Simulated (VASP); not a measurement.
# KBr (I4/mmm) in VASP: a series of runs, part 2 of 2

VASP 6.6.1.

### 4 Single point, HSE06 (epitaxial xy strain +5.8%)

The input, POSCAR:

```
KBr
1.0
    0.0000000000      3.4937781937      3.2601583471
    3.4937781937      0.0000000000      3.2601583471
    3.4937781937      3.4937781937      0.0000000000
K Br
1 1
Direct
    0.0000000000      0.0000000000      0.0000000000
    0.5000000000      0.5000000000      0.5000000000
```

The input, INCAR.step1:

```
SYSTEM = KBr
PREC = Accurate
ENCUT = 520
EDIFF = 1E-5
ISMEAR = 0
SIGMA = 0.01
LREAL = .FALSE.
LASPH = .TRUE.
NELM = 60
ALGO = Normal
ISIF = 2
LWAVE = .TRUE.
GGA = PE
NBANDS = 15
```

The input, INCAR.step2:

```
SYSTEM = KBr
PREC = Accurate
ENCUT = 520
EDIFF = 1E-7
ISMEAR = 0
SIGMA = 0.01
LREAL = .FALSE.
LASPH = .TRUE.
NELM = 60
ALGO = Normal
ISIF = 2
LWAVE = .FALSE.
LCHARG = .TRUE.
GGA = PE
LHFCALC = .TRUE.
HFSCREEN = 0.2079
PRECFOCK = Normal
LELF = .TRUE.
LVHAR = .TRUE.
ISTART = 1
NBANDS = 15
```

The input, KPOINTS:

```
Automatic mesh
0
G
  4 4 4
  0 0 0
```

Potentials or basis: VASP PAW PBE potentials, release 64 (K_sv, Br).

The run is started by

```console
$ cat potpaw_PBE.64/K_sv/POTCAR potpaw_PBE.64/Br/POTCAR > POTCAR
$ cp INCAR.step1 INCAR
$ mpirun -np 1 vasp_std > vasp.out
$ cp INCAR.step2 INCAR
$ mpirun -np 1 vasp_std > vasp.out
```

OUTCAR:

```text
SYSTEM = KBr
   PREC = Accurate
   ENCUT = 520
   EDIFF = 1E-7
   ISMEAR = 0
   LREAL = .FALSE.
   LASPH = .TRUE.
   NELM = 60
   ISIF = 2
   GGA = PE
   LHFCALC = .TRUE.
   HFSCREEN = 0.2079
   PRECFOCK = Normal
   ISTART = 1

 ion  position               nearest neighbor table
   1  0.000  0.000  0.000-   2 3.26   2 3.26
   2  0.500  0.500  0.500-   1 3.26   1 3.26

  LATTYP: Found a body centered tetragonal cell.
 ALAT       =     4.9409485055
 C/A-ratio  =     1.3196487855

  Lattice vectors:

 A1 = (   0.0000000000,  -3.4937781937,  -3.2601583471)
 A2 = (   0.0000000000,   3.4937781937,  -3.2601583471)
 A3 = (   3.4937781937,   0.0000000000,   3.2601583471)

Analysis of symmetry for initial positions (statically):
=====================================================================
 Subroutine PRICEL returns:
 Original cell was already a primitive cell.

 Routine SETGRP: Setting up the symmetry group for a
 body centered tetragonal supercell.

 Subroutine GETGRP returns: Found 16 space group operations
 (whereof 16 operations were pure point group operations)
 out of a pool of 16 trial point group operations.

The static configuration has the point symmetry D_4h.

Analysis of symmetry for dynamics (positions and initial velocities):
=====================================================================
 Subroutine PRICEL returns:
 Original cell was already a primitive cell.

 Routine SETGRP: Setting up the symmetry group for a
 body centered tetragonal supercell.

 Subroutine GETGRP returns: Found 16 space group operations
 (whereof 16 operations were pure point group operations)
 out of a pool of 16 trial point group operations.

The dynamic configuration has the point symmetry D_4h.

 Subroutine INISYM returns: Found 16 space group operations
 (whereof 16 operations are pure point group operations),
 and found     1 'primitive' translations

----------------------------------------------------------------------------------------

                                     Primitive cell

  volume of cell :      79.5902

  direct lattice vectors                    reciprocal lattice vectors
     0.000000000  3.493778194  3.260158347    -0.143111546  0.143111546  0.153366784
     3.493778194  0.000000000  3.260158347     0.143111546 -0.143111546  0.153366784
     3.493778194  3.493778194  0.000000000     0.143111546  0.143111546 -0.153366784

  length of vectors
     4.778610521  4.778610521  4.940948505     0.253935424  0.253935424  0.253935424

  position of ions in fractional coordinates (direct lattice)
     0.000000000  0.000000000  0.000000000
     0.500000000  0.500000000  0.500000000

  ion indices of the primitive-cell ions
   primitive index   ion index
                 1           1
                 2           2

----------------------------------------------------------------------------------------

 KPOINTS: Automatic mesh

Automatic generation of k-mesh.
 Grid dimensions read from file:
 generate k-points for:    4    4    4

 Generating k-lattice:
[... 36 lines left out ...]
   dimension x,y,z NGXF=    72 NGYF=   72 NGZF=   80
   ions per type =               1   1
   NGX,Y,Z   is equivalent  to a cutoff of  12.52, 12.52, 13.46 a.u.
   NGXF,Y,Z  is equivalent  to a cutoff of  25.05, 25.05, 26.92 a.u.
 SYSTEM =  KBr
   PREC   = accura    normal or accurate (medium, high low for compatibility)
   ISTART =      1    job   : 0-new  1-cont  2-samecut
   ICHARG =      0    charge: 1-file 2-atom 10-const
   ISPIN  =      1    spin polarized calculation?
   LNONCOLLINEAR =      F non collinear calculations
   LSORBIT =      F    spin-orbit coupling
   LASPH  =      T    aspherical Exc in radial PAW
   ENCUT  =  520.0 eV  38.22 Ry    6.18 a.u.   8.89  8.89  9.19*2*pi/ulx,y,z
   NELM   =     60;   NELMIN=  2; NELMDL=  0     # of ELM steps
   EDIFF  = 0.1E-06   stopping-criterion for ELM
   LREAL  =      F    real-space projection
   EDIFFG = 0.1E-05   stopping-criterion for IOM
   NSW    =      0    number of steps for IOM
   IBRION =     -1    ionic relax: 0-MD 1-quasi-New 2-CG
   NFREE  =      0    steps in history (QN), initial steepest desc. (CG)
   ISIF   =      2    stress and relaxation
   ISYM   =      3    0-nonsym 1-usesym 2-fastsym
   POTIM  = 0.5000    time-step for ionic-motion
   TEBEG  =    0.0;   TEEND  =   0.0 temperature during run
   PSTRESS=    0.0 pullay stress
   NELECT =      16.0000    total number of electrons
   NUPDOWN=      -1.0000    fix difference up-down
   EMIN   =  10.00;   EMAX   =-10.00  energy-range for DOS
   EFERMI =   0.00;   METHOD = LEGACY
   ISMEAR =     0;   SIGMA  =   0.01  broadening in eV -4-tet -1-fermi 0-gaus
   EFERMI_NEDOS =   21; number of points for ismear=-14 and -15
   IALGO  =     38    algorithm
   IMIX   =      1    mixing-type and parameters
     AMIX     =   0.40;   BMIX     =  1.00
     AMIX_MAG =   1.60;   BMIX_MAG =  1.00
  volume/ion in A,a.u.               =      39.80       268.55
  Fermi-wavevector in a.u.,A,eV,Ry     =   0.959022  1.812288 12.513583  0.919722
  Thomas-Fermi vector in A             =   2.088181
   LORBIT       =      0    0 simple, 1 ext, 2 COOP (PROOUT), +10 PAW based schemes
   GGA     = PE    functional components
   LHFCALC =     T    Hartree Fock is set to
   PRECFOCK=normal    Normal, Fast or Accurate (Low or Medium for compatibility)
   ENCUT4O =  -1.0   cutoff for four orbital integrals eV
   NKREDX  =     1    reduce k-point grid by
   NKREDY  =     1    reduce k-point grid by
   NKREDZ  =     1    reduce k-point grid by
   AEXX    =    0.2500 exact exchange contribution
   HFSCREEN=    0.2079 screening length (either q_TF or 0.3 A-1)
   HFSCREENC=   0.2079 screening length for correlation (either q_TF or 0.3 A-1)
   ENCUTFOCK=  -1.0 apply spherical cutoff to Coloumb kernel
   IVDW    =     0    specifies the selected vdW correction
   LEPSILON=     F    determine dielectric tensor
   LRPA    =     F    only Hartree local field effects (RPA)
 non-spin polarized calculation
 Gauss-broadening in eV      SIGMA  =   0.01
  energy-cutoff  :      520.00
  volume of cell :       79.59
 maximum number of plane-waves:      2152
  NGX = 28; NGY = 28; NGZ = 28

 number of electron      16.0000001 magnetization

 Free energy of the ion-electron system (eV)
  ---------------------------------------------------
  ext. energy  EPLUGINS =         0.00000000
  ---------------------------------------------------
  free energy    TOTEN  =        -7.14175591 eV

  energy without entropy =       -7.14175591  energy(sigma->0) =       -7.14175591

 E-fermi :  -2.9193     XC(G=0):  -5.8593

 val. band max:       -2.9776045826   @ k =   0.0000   0.0000   0.0000
 cond. band min:       2.3365740190   @ k =   0.0000   0.0000   0.0000
 fundamental gap:      5.3141786015
 Fermi energy:        -2.9193096252

 k-point     1 :       0.0000    0.0000    0.0000
  band No.  band energies     occupation
      1     -33.1687      2.00000
      2     -16.1864      2.00000
      3     -15.2882      2.00000
      4     -15.2882      2.00000
      5     -15.2863      2.00000
      6      -2.9794      2.00000
      7      -2.9794      2.00000
      8      -2.9776      2.00000
      9       2.3366      0.00000
     10       5.8127      0.00000
     11       5.8127      0.00000
     12       6.2083      0.00000
     13       6.6499      0.00000
     14       7.0203      0.00000
[... 203 lines left out ...]
      2     -16.2530      2.00000
      3     -15.3255      2.00000
      4     -15.3255      2.00000
      5     -15.1206      2.00000
      6      -3.5339      2.00000
      7      -3.5039      2.00000
      8      -3.5039      2.00000
      9       5.6430      0.00000
     10       5.6430      0.00000
     11       6.1273      0.00000
     12       6.9742      0.00000
     13       9.0713      0.00000
     14       9.1195      0.00000
     15       9.5716      0.00000

------------------------ aborting loop because EDIFF is reached ----------------------------------------

  FORCE on cell =-STRESS in cart. coord.  units (eV):
  Direction    XX          YY          ZZ          XY          YZ          ZX
  --------------------------------------------------------------------------------------
  -------------------------------------------------------------------------------------
  Total       -0.5832093     -0.5832093      0.1586375      0.0000000     -0.0000000      0.0000000
  in kB      -11.7402046    -11.7402046      3.1934270      0.0000000     -0.0000000      0.0000000
  external PRESSURE =      -6.7623274 kB  Pullay stress =       0.0000000 kB

 VOLUME and BASIS-vectors are now :
 -----------------------------------------------------------------------------
  energy-cutoff  :      520.00
  volume of cell :       79.59
      direct lattice vectors                 reciprocal lattice vectors
     0.000000000  3.493778194  3.260158347    -0.143111546  0.143111546  0.153366784
     3.493778194  0.000000000  3.260158347     0.143111546 -0.143111546  0.153366784
     3.493778194  3.493778194  0.000000000     0.143111546  0.143111546 -0.153366784

 POSITION                                       TOTAL-FORCE (eV/Angst)
 -----------------------------------------------------------------------------------
      0.00000      0.00000      0.00000         0.000000      0.000000      0.000000
      3.49378      3.49378      3.26016         0.000000      0.000000      0.000000
 -----------------------------------------------------------------------------------
    total drift:                                0.000000      0.000000     -0.000000

  FREE ENERGIE OF THE ION-ELECTRON SYSTEM (eV)
  ---------------------------------------------------
  free  energy   TOTEN  =        -7.1417559065 eV

  energy  without entropy=       -7.1417559065  energy(sigma->0) =       -7.14175591
```

Run time: 10 min. Hardware: 1 thread of Intel Xeon Platinum 8559C (Emerald Rapids), shared host; peak memory 0.34 GiB.

Results:

* Free energy: -7.1418 eV
* Pressure: -0.7 GPa
* Band gap on the k mesh: 5.31 eV

Caveat: the cell differs from its parent crystal (epitaxial xy strain +5.8%); the PAW data sets were made with another functional, which shifts forces and pressure a little.

### 5 The runs side by side

```csv
level,k mesh,smearing,grid for exact exchange (PRECFOCK),share of exact exchange,screening parameter,gap on the mesh (eV),pressure (GPa)
PBE,6 × 6 × 6,fermi-dirac 0.02 eV,-,-,-,4.17,-0.4
r2SCAN,6 × 6 × 6,gaussian 0.01 eV,-,-,-,4.79,-1.1
HSE06,4 × 4 × 4,gaussian 0.01 eV,Normal,0.25,0.2079 1/Å,5.31,-0.7
```

Alike in all rows: task single point; potentials or basis VASP PAW PBE potentials, release 64 (K_sv, Br); no spin polarisation; cell as given; cutoff (eV) 520.

Caveats: the PAW data sets were made with another functional, which shifts forces and pressure a little (at least some runs).

Total energies depend on the potentials used, so only differences within one code and one set of settings carry meaning.
